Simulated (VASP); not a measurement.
A run of VASP 6.6.1 is set up as follows.

File INCAR:

```
ALGO = Normal
EDIFF = 1E-6
ENCUT = 700
GGA = PE
GGA_COMPAT = False
ISIF = 2
ISMEAR = 0
IVDW = 12
LASPH = True
LCHARG = False
LREAL = False
LWAVE = False
NBANDS = 32
NELM = 120
PREC = Accurate
SIGMA = 0.1
```

The input KPOINTS:

```
k-points
0
Gamma
  12 12 6
```

POSCAR

```
SbO5
1.0
    3.7651934885      0.0000000000      0.0000000000
   -1.8825967442      3.2607532112      0.0000000000
    0.0000000000      0.0000000000      5.8527503535
Sb O
1 5
Direct
    0.0000000000      0.0000000000      0.0000000000
    0.0000000000      0.5000000000      0.5000000000
    0.5000000000      0.5000000000      0.5000000000
    0.3333333333      0.6666666667      0.0000000000
    0.5000000000      0.0000000000      0.5000000000
    0.6666666667      0.3333333333      0.0000000000
```

Potentials or basis: VASP PAW PBE potentials, release 64 (Sb_d_GW, O).

Run with:

```bash
$ cat potpaw_PBE.64/Sb_d_GW/POTCAR potpaw_PBE.64/O/POTCAR > POTCAR
$ mpirun -np 1 vasp_std > vasp.out
```

Problem. Predict the dispersion energy per atom.

Solution. -0.153 eV.

Problem. Predict the band gap on the k mesh.

Solution. Zero (an odd number of electrons rules out a gap without spin polarisation).

Problem. Predict the pressure.

Solution. -1.8 GPa.

Stress tensor (GPa, compression positive):
```
-1.40  0.00  0.00
 0.00 -1.40  0.00
 0.00  0.00 -2.63
```

Caveat: spin-orbit coupling is left out, which moves the levels of the heavy elements; an odd number of electrons without spin polarisation forces a metal; a magnetic or distorted state may lie lower.

Cost: the PBE+D3(BJ) single point behind this (6 atoms in its input) took 4.9 min on one MPI rank of Intel Xeon Platinum 8488C (Sapphire Rapids). The host was shared with other jobs, which can slow a run.
